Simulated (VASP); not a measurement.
Write the native input for VASP 6.6.1 that does the following.

| Item | Value |
| --- | --- |
| Task | single point |
| Functional | PBE |
| Potentials or basis | VASP PAW PBE potentials, release 64 (Cm, As) |
| Cutoff | 520 eV |
| k mesh | 7 × 7 × 7 |
| Occupations | fermi-dirac, width 0.025 eV |
| Spin | collinear spin |
| Starting moments | [6.7, 0.0] μB |
| Dipole correction | no |
| Further INCAR settings | ALGO = Normal; EDIFF = 1e-06; NBANDS = 22 |

The structure of CmAs lies in POSCAR:

```
CmAs
1.0
    0.0000000000      2.9505000000      2.9505000000
    2.9505000000      0.0000000000      2.9505000000
    2.9505000000      2.9505000000      0.0000000000
Cm As
1 1
Direct
    0.5000000000      0.5000000000      0.5000000000
    0.0000000000      0.0000000000      0.0000000000
```

These files were run (other wordings do the same):

INCAR

```
ALGO = Normal ; EDIFF = 1E-6
ENCUT = 520 ; GGA = PE
ISIF = 2 ; ISMEAR = -1
ISPIN = 2 ; LASPH = True
LCHARG = False ; LMAXMIX = 6
LORBIT = 11 ; LREAL = False
LWAVE = False ; MAGMOM = 6.7 0
NBANDS = 22 ; NELM = 150
PREC = Accurate ; SIGMA = 0.025
```

KPOINTS

```
k-points
0
Gamma
  7 7 7
```

Potentials or basis: VASP PAW PBE potentials, release 64 (Cm, As).

Run with:

```console
$ cat potpaw_PBE.64/Cm/POTCAR potpaw_PBE.64/As/POTCAR > POTCAR
$ mpirun -np 1 vasp_std > vasp.out
```

Results of the run:

```json
{
  "Pressure": "0.5 GPa",
  "Band gap on the k mesh": "zero (filled and empty bands overlap)",
  "Net moment": "6.97 μB per cell",
  "Site moments": "Cm +6.74; As -0.09 μB",
  "Valence electrons inside the program's atomic spheres": "Cm 16.14; As 2.87"
}
```

Caveat: the magnetic or orbital state may not be the lowest; spin-orbit coupling is left out, which moves the levels of the heavy elements.

It took 49 s on 1 thread of Intel(R) Xeon(R) Platinum 8488C (Sapphire Rapids), with other jobs on the host, peak memory 0.24 GiB.
